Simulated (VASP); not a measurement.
# CaHF2 (R-3m) in VASP: further runs

Runs on CaHF2. Level: r2SCAN. Tasks: single point, relaxation of cell and atoms.

Everything below comes from runs of VASP 6.6.1. Logs are shortened: lines on timing, memory, paths and dates and some standing lists are left out, and cuts for length are marked.

**1. The cell of the first run**

Symmetry: R-3m, No. 166, trigonal system. The conventional cell has a = 4.048 Å, b = 4.048 Å, c = 11.810 Å, α = 90.00°, β = 90.00°, γ = 120.00°. Within 3.3 Å of Ca (site symmetry -3m) lie 6 F at 2.47 Å and 6 H at 3.06 Å. H (site symmetry -3m) has 2 F at 1.16 Å within 1.6 Å. Within 1.6 Å of F (site symmetry 3m) lie 1 H at 1.16 Å.

**2. Single point, r2SCAN**

File POSCAR:

```
CaHF2
1.0
    1.3855369112     -3.8036255697      0.0000039090
    0.0000000000      2.1541622475     -3.4273699856
    3.1544080899      3.3032135748     -0.3145216389
Ca H F
1 1 2
Direct
    0.0000000000      0.0000000000      0.0000000000
    0.5000000000      0.5000000000      0.5000000000
    0.4015440484      0.5984559516      0.2046321451
    0.5984559516      0.4015440484      0.7953678549
```

File INCAR.step1:

```
SYSTEM = CaHF2
PREC = Accurate
ENCUT = 520
ISMEAR = -1
SIGMA = 0.0181
LREAL = .False.
LASPH = .True.
NELM = 80
NBANDS = 20
GGA = PE
ALGO = Normal
EDIFF = 1E-4
LWAVE = .True.
LCHARG = .False.
```

File INCAR.step2:

```
SYSTEM = CaHF2
PREC = Accurate
ENCUT = 520
EDIFF = 1E-7
ISMEAR = -1
SIGMA = 0.0181
LREAL = .False.
LASPH = .True.
NELM = 80
ALGO = Normal
ISIF = 2
LWAVE = .False.
LCHARG = .False.
METAGGA = R2SCAN
LMIXTAU = .True.
NBANDS = 20
ISTART = 1
```

File KPOINTS:

```
Automatic mesh
0
Gamma
  6 6 6
  0 0 0
```

Potentials or basis: VASP PAW PBE potentials, release 64 (Ca_sv, H, F).

The run is started by

```
$ cat potpaw_PBE.64/Ca_sv/POTCAR potpaw_PBE.64/H/POTCAR potpaw_PBE.64/F/POTCAR > POTCAR
$ cp INCAR.step1 INCAR
$ mpirun -np 1 vasp_std > vasp.out
$ cp INCAR.step2 INCAR
$ mpirun -np 1 vasp_std > vasp.out
```

OUTCAR:

```text
SYSTEM = CaHF2
   PREC = Accurate
   ENCUT = 520
   EDIFF = 1E-7
   ISMEAR = -1
   LREAL = .False.
   LASPH = .True.
   NELM = 80
   ISIF = 2
   METAGGA = R2SCAN
   ISTART = 1

 ion  position               nearest neighbor table
   1  0.000  0.000  0.000-   4 2.47   3 2.47   4 2.47   3 2.47   3 2.47   4 2.47
   2  0.500  0.500  0.500-   3 1.16   4 1.16
   3  0.402  0.598  0.205-   2 1.16   1 2.47   1 2.47   1 2.47
   4  0.598  0.402  0.795-   2 1.16   1 2.47   1 2.47   1 2.47

  LATTYP: Found a trigonal (rhomboedric) cell.
 ALAT       =     4.5782566748
 COS(alpha) =     0.6090901585

  Lattice vectors:

 A1 = (   3.1544080899,   1.1490513273,   3.1128483467)
 A2 = (   4.5399450011,  -0.5004119949,  -0.3145177299)
 A3 = (   3.1544080899,   3.3032135748,  -0.3145216389)

Analysis of symmetry for initial positions (statically):
=====================================================================
 Subroutine PRICEL returns:
 Original cell was already a primitive cell.

 Routine SETGRP: Setting up the symmetry group for a
 trigonal (rhombohedral) supercell.

 Subroutine GETGRP returns: Found 12 space group operations
 (whereof 12 operations were pure point group operations)
 out of a pool of 12 trial point group operations.

The static configuration has the point symmetry D_3d.

Analysis of symmetry for dynamics (positions and initial velocities):
=====================================================================
 Subroutine PRICEL returns:
 Original cell was already a primitive cell.

 Routine SETGRP: Setting up the symmetry group for a
 trigonal (rhombohedral) supercell.

 Subroutine GETGRP returns: Found 12 space group operations
 (whereof 12 operations were pure point group operations)
 out of a pool of 12 trial point group operations.

The dynamic configuration has the point symmetry D_3d.

 Subroutine INISYM returns: Found 12 space group operations
 (whereof 12 operations are pure point group operations),
 and found     1 'primitive' translations

----------------------------------------------------------------------------------------

                                     Primitive cell

  volume of cell :      55.8696

  direct lattice vectors                    reciprocal lattice vectors
     1.385536911 -3.803625570  0.000003909     0.190511610 -0.193510006 -0.121624439
     0.000000000  2.154162247 -3.427369986    -0.021412539 -0.007800195 -0.296671468
     3.154408090  3.303213575 -0.314521639     0.233336687  0.084997010  0.053422114

  length of vectors
     4.048120552  4.048120552  4.578256675     0.297545459  0.297545459  0.254016581

  position of ions in fractional coordinates (direct lattice)
     0.000000000  0.000000000  0.000000000
     0.500000000  0.500000000  0.500000000
     0.401544048  0.598455952  0.204632145
     0.598455952  0.401544048  0.795367855

  ion indices of the primitive-cell ions
   primitive index   ion index
                 1           1
                 2           2
                 3           3
                 4           4

----------------------------------------------------------------------------------------

 KPOINTS: Automatic mesh

Automatic generation of k-mesh.
 Grid dimensions read from file:
 generate k-points for:    6    6    6

 Generating k-lattice:

  Cartesian coordinates                     Fractional coordinates (reciprocal lattice)
     0.031751935 -0.032251668 -0.020270740     0.166666667  0.000000000  0.000000000
    -0.003568756 -0.001300033 -0.049445245    -0.000000000  0.166666667  0.000000000
     0.038889448  0.014166168  0.008903686    -0.000000000  0.000000000  0.166666667

  Length of vectors
     0.049590910  0.049590910  0.042336097

  Shift w.r.t. Gamma in fractional coordinates (k-lattice)
     0.000000000  0.000000000  0.000000000

 Subroutine IBZKPT returns following result:
 ===========================================

 Found     32 irreducible k-points:

 Following reciprocal coordinates:
            Coordinates               Weight
  0.000000  0.000000  0.000000      1.000000
  0.166667  0.000000  0.000000      6.000000
  0.333333  0.000000  0.000000      6.000000
  0.500000  0.000000  0.000000      3.000000
  0.166667  0.166667  0.000000      6.000000
  0.333333  0.166667  0.000000     12.000000
[... 16 lines left out ...]
  0.500000  0.500000  0.166667      6.000000
  0.166667 -0.333333  0.166667     12.000000
 [... further k-points ...]
   k-points           NKPTS =     32   k-points in BZ     NKDIM =     32   number of bands    NBANDS=     20
   number of dos      NEDOS =    301   number of ions     NIONS =      4
   total plane-waves  NPLWV =  32400
   dimension x,y,z NGX =    30 NGY =   30 NGZ =   36
   dimension x,y,z NGXF=    60 NGYF=   60 NGZF=   72
   ions per type =               1   1   2
   NGX,Y,Z   is equivalent  to a cutoff of  12.32, 12.32, 13.07 a.u.
   NGXF,Y,Z  is equivalent  to a cutoff of  24.64, 24.64, 26.14 a.u.
 SYSTEM =  CaHF2
   PREC   = accura    normal or accurate (medium, high low for compatibility)
   ISTART =      1    job   : 0-new  1-cont  2-samecut
   ICHARG =      0    charge: 1-file 2-atom 10-const
   ISPIN  =      1    spin polarized calculation?
   LNONCOLLINEAR =      F non collinear calculations
   LSORBIT =      F    spin-orbit coupling
   LASPH  =      T    aspherical Exc in radial PAW
   ENCUT  =  520.0 eV  38.22 Ry    6.18 a.u.   7.53  7.53  8.51*2*pi/ulx,y,z
   NELM   =     80;   NELMIN=  2; NELMDL=  0     # of ELM steps
   EDIFF  = 0.1E-06   stopping-criterion for ELM
   LREAL  =      F    real-space projection
   EDIFFG = 0.1E-05   stopping-criterion for IOM
   NSW    =      0    number of steps for IOM
   IBRION =     -1    ionic relax: 0-MD 1-quasi-New 2-CG
   NFREE  =      0    steps in history (QN), initial steepest desc. (CG)
   ISIF   =      2    stress and relaxation
   ISYM   =      2    0-nonsym 1-usesym 2-fastsym
   POTIM  = 0.5000    time-step for ionic-motion
   TEBEG  =    0.0;   TEEND  =   0.0 temperature during run
   PSTRESS=    0.0 pullay stress
   NELECT =      25.0000    total number of electrons
   NUPDOWN=      -1.0000    fix difference up-down
   EMIN   =  10.00;   EMAX   =-10.00  energy-range for DOS
   EFERMI =   0.00;   METHOD = LEGACY
   ISMEAR =    -1;   SIGMA  =   0.02  broadening in eV -4-tet -1-fermi 0-gaus
   EFERMI_NEDOS =   21; number of points for ismear=-14 and -15
   IALGO  =     38    algorithm
   IMIX   =      4    mixing-type and parameters
     AMIX     =   0.40;   BMIX     =  1.00
     AMIX_MAG =   1.60;   BMIX_MAG =  1.00
  volume/ion in A,a.u.               =      13.97        94.26
  Fermi-wavevector in a.u.,A,eV,Ry     =   1.252169  2.366257 21.332952  1.567928
  Thomas-Fermi vector in A             =   2.386082
   LORBIT       =      0    0 simple, 1 ext, 2 COOP (PROOUT), +10 PAW based schemes
   METAGGA = R2SCAN    functional components
   LHFCALC =     F    Hartree Fock is set to
   AEXX    =    0.0000 exact exchange contribution
   IVDW    =     0    specifies the selected vdW correction
   LEPSILON=     F    determine dielectric tensor
   LRPA    =     F    only Hartree local field effects (RPA)
 non-spin polarized calculation
  energy-cutoff  :      520.00
  volume of cell :       55.87
 maximum number of plane-waves:      1533
   NGX = 15   NGY = 15   NGZ = 17

 number of electron      24.9999994 magnetization

 Free energy of the ion-electron system (eV)
  ---------------------------------------------------
  ext. energy  EPLUGINS =         0.00000000
  ---------------------------------------------------
  free energy    TOTEN  =       -25.57186617 eV

  energy without entropy =      -25.57047729  energy(sigma->0) =      -25.57117173

 E-fermi :   4.3598     XC(G=0):  -9.3235

 val. band max:        4.3506764655   @ k =   0.1667  -0.1667   0.3333
 cond. band min:       4.4427692347   @ k =   0.5000   0.1667  -0.0000
 fundamental gap:      0.0920927691
 Fermi energy:         4.3598234364

 k-point     1 :       0.0000    0.0000    0.0000
  band No.  band energies     occupation
      1     -40.5212      2.00000
      2     -25.6438      2.00000
      3     -24.4557      2.00000
      4     -20.6391      2.00000
      5     -20.6391      2.00000
      6     -20.5215      2.00000
[... 12 lines left out ...]
     19      11.2991      0.00000
     20      14.0028      0.00000

 k-point     2 :       0.1667    0.0000    0.0000
  band No.  band energies     occupation
      1     -40.5182      2.00000
      2     -25.6555      2.00000
      3     -24.4682      2.00000
      4     -20.6462      2.00000
      5     -20.6125      2.00000
      6     -20.5376      2.00000
[... 12 lines left out ...]
     19      11.8882      0.00000
     20      12.7413      0.00000

 k-point     3 :       0.3333    0.0000    0.0000
  band No.  band energies     occupation
      1     -40.5122      2.00000
      2     -25.6779      2.00000
      3     -24.4943      2.00000
      4     -20.6603      2.00000
      5     -20.5941      2.00000
      6     -20.5338      2.00000
[... 12 lines left out ...]
     19      10.2843      0.00000
     20      12.8136      0.00000

 k-point     4 :       0.5000    0.0000    0.0000
  band No.  band energies     occupation
      1     -40.5093      2.00000
      2     -25.6885      2.00000
      3     -24.5080      2.00000
      4     -20.6674      2.00000
      5     -20.6074      2.00000
      6     -20.5090      2.00000
[... 12 lines left out ...]
     19       9.3851      0.00000
     20      12.6656      0.00000

 k-point     5 :       0.1667    0.1667    0.0000
  band No.  band energies     occupation
      1     -40.5138      2.00000
      2     -25.6711      2.00000
      3     -24.4909      2.00000
      4     -20.6504      2.00000
      5     -20.5771      2.00000
      6     -20.5569      2.00000
[... 12 lines left out ...]
     19      11.4528      0.00000
     20      12.5884      0.00000

 k-point     6 :       0.3333    0.1667    0.0000
  band No.  band energies     occupation
      1     -40.5093      2.00000
      2     -25.6661      2.00000
      3     -24.5419      2.00000
      4     -20.6359      2.00000
      5     -20.5965      2.00000
      6     -20.5376      2.00000
[... 12 lines left out ...]
     19       9.6825      0.00000
     20      11.6798      0.00000

 k-point     7 :       0.5000    0.1667   -0.0000
  band No.  band energies     occupation
      1     -40.5092      2.00000
      2     -25.6470      2.00000
      3     -24.5672      2.00000
      4     -20.6406      2.00000
      5     -20.5914      2.00000
      6     -20.5375      2.00000
[... 12 lines left out ...]
     19       9.5938      0.00000
     20      11.2844      0.00000
[... 277 lines left out ...]
 k-point    20 :       0.3333    0.3333    0.1667
  band No.  band energies     occupation
      1     -40.5076      2.00000
      2     -25.6046      2.00000
      3     -24.6413      2.00000
      4     -20.6046      2.00000
      5     -20.5899      2.00000
      6     -20.5530      2.00000
[... 12 lines left out ...]
     19       9.6145      0.00000
     20      10.5598      0.00000

 k-point    21 :       0.1667    0.5000    0.1667
  band No.  band energies     occupation
      1     -40.5089      2.00000
      2     -25.5823      2.00000
      3     -24.6535      2.00000
      4     -20.6495      2.00000
      5     -20.5956      2.00000
      6     -20.5123      2.00000
[... 12 lines left out ...]
     19       9.2896      0.00000
     20      10.5314      0.00000

 k-point    22 :       0.3333    0.5000    0.1667
  band No.  band energies     occupation
      1     -40.5088      2.00000
      2     -25.5315      2.00000
      3     -24.7193      2.00000
      4     -20.6531      2.00000
      5     -20.6031      2.00000
      6     -20.4899      2.00000
[... 12 lines left out ...]
     19       9.8450      0.00000
     20      10.7285      0.00000

 k-point    23 :       0.5000    0.5000    0.1667
  band No.  band energies     occupation
      1     -40.5089      2.00000
      2     -25.5614      2.00000
      3     -24.6808      2.00000
      4     -20.6717      2.00000
      5     -20.6171      2.00000
      6     -20.4602      2.00000
[... 12 lines left out ...]
     19       9.3822      0.00000
     20      11.1099      0.00000

 k-point    24 :       0.1667   -0.3333    0.1667
  band No.  band energies     occupation
      1     -40.5130      2.00000
      2     -25.5468      2.00000
      3     -24.6538      2.00000
      4     -20.6570      2.00000
      5     -20.5746      2.00000
      6     -20.5484      2.00000
[... 12 lines left out ...]
     19       9.6939      0.00000
     20      10.6528      0.00000

 [... further k-points ...]

------------------------ aborting loop because EDIFF is reached ----------------------------------------

  FORCE on cell =-STRESS in cart. coord.  units (eV):
  Direction    XX          YY          ZZ          XY          YZ          ZX
  --------------------------------------------------------------------------------------
  -------------------------------------------------------------------------------------
  Total        0.1440092      0.0221562      0.0108781      0.0511780      0.0117171      0.0321662
  in kB        4.1297642      0.6353746      0.3119527      1.4676350      0.3360130      0.9224344
  external PRESSURE =       1.6923638 kB  Pullay stress =       0.0000000 kB

 VOLUME and BASIS-vectors are now :
 -----------------------------------------------------------------------------
  energy-cutoff  :      520.00
  volume of cell :       55.87
      direct lattice vectors                 reciprocal lattice vectors
     1.385536911 -3.803625570  0.000003909     0.190511610 -0.193510006 -0.121624439
     0.000000000  2.154162247 -3.427369986    -0.021412539 -0.007800195 -0.296671468
     3.154408090  3.303213575 -0.314521639     0.233336687  0.084997010  0.053422114

 POSITION                                       TOTAL-FORCE (eV/Angst)
 -----------------------------------------------------------------------------------
      0.00000      0.00000      0.00000         0.000000      0.000000      0.000000
      2.26997      0.82688     -1.87094         0.000000     -0.000000      0.000000
      1.20185      0.43779     -2.11549        -0.062630     -0.022814     -0.014339
      3.33810      1.21596     -1.62640         0.062630      0.022814      0.014339
 -----------------------------------------------------------------------------------
    total drift:                                0.000000      0.000000     -0.000000

  FREE ENERGIE OF THE ION-ELECTRON SYSTEM (eV)
  ---------------------------------------------------
  free  energy   TOTEN  =       -25.5718661662 eV

  energy  without entropy=      -25.5704772916  energy(sigma->0) =      -25.57117173
```

Run time: 2.6 min. Hardware: 1 thread of Intel Xeon Platinum 8259CL at 2.50GHz (Skylake/Cascade Lake), shared host; peak memory 0.2 GiB.

What came out:

```
Free energy            : -25.5719 eV
Pressure               : 0.2 GPa
Largest force          : 0.068 eV/Å
Band gap on the k mesh : zero (an odd number of electrons rules out a gap without spin polarisation)
```

Forces in eV/Å, atoms in the order of the input:
```
Ca   0.000  0.000  0.000
H    0.000  0.000  0.000
F   -0.063 -0.023 -0.014
F    0.063  0.023  0.014
```

Caveat: the PAW data sets were made with another functional, which shifts forces and pressure a little; an odd number of electrons without spin polarisation forces a metal; a magnetic or distorted state may lie lower.

(Part 1 of 2 ends here.)

The gap in the log of VASP goes by the Fermi energy; the results here count the filled bands.